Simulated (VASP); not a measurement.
Runs of VASP 6.6.1 on NbN. The structure is that of space group Fm-3m (No. 225), or close to it. The cells are those of the table. 

| task | cell | cutoff (eV) | gap on the mesh (eV) | pressure (GPa) |
| --- | --- | --- | --- | --- |
| single point | a = 3.135, b = 3.135, c = 3.166 Å, angles 59.7, 59.7, 60.7°, 2 atoms | 600 | none | (b) |
| single point | a = 3.135, b = 3.135, c = 3.103 Å, angles 60.3, 60.3, 59.3°, 2 atoms | 600 | none | -13.4 |
| electric field gradients | a = 3.073, b = 3.073, c = 3.103 Å, angles 59.7, 59.7, 60.7°, 2 atoms | 520 | none | -0.6 |
| single point | a = 3.150, b = 3.150, c = 3.103 Å, angles 60.5, 60.5, 59.0°, 2 atoms | 600 | none | -15.8 |
| single point | a = 3.119, b = 3.119, c = 3.103 Å, angles 60.2, 60.2, 59.7°, 2 atoms | 600 | none | -10.7 |
| single point | a = 3.057, b = 3.057, c = 3.010 Å, angles 60.5, 60.5, 59.0°, 2 atoms | 600 | none | 15.2 |
| single point | a = 3.088, b = 3.088, c = 3.103 Å, angles 59.8, 59.8, 60.3°, 2 atoms | 600 | none | -4.3 |
| single point | a = 3.073, b = 3.073, c = 3.103 Å, angles 59.7, 59.7, 60.7°, 2 atoms | 600 | none | -0.6 |
| electric field gradients | a = 3.057, b = 3.057, c = 3.010 Å, angles 60.5, 60.5, 59.0°, 2 atoms | 520 | none | 15.4 |
| single point | a = 3.088, b = 3.088, c = 3.072 Å, angles 60.2, 60.2, 59.7°, 2 atoms | 600 | none | (a) |

Alike in all rows: level LDA; potentials or basis VASP PAW LDA potentials, release 64 (Nb_sv, N); no spin polarisation; k mesh 13 × 13 × 13; smearing fermi-dirac 0.08 eV.

Q: Fill in the values left out.

A: (a) -0.9; (b) -18.8.

Caveats: the cell stands under tension (at least some runs); the cell stands under pressure (at least some runs).

A k mesh can miss the band edges, and the runs leave out spin-orbit coupling on Nb.

A gap of «none» marks levels without a gap at the run's occupations.

Time and hardware: 10 timed runs behind this (inputs of 2 atoms) took 81 s to 2.9 min of wall time each (median 2.7 min), on one MPI rank of Intel Xeon 8259CL. Launch command: `mpirun -np 1 vasp_std > vasp.out`. The hosts were shared with other jobs.
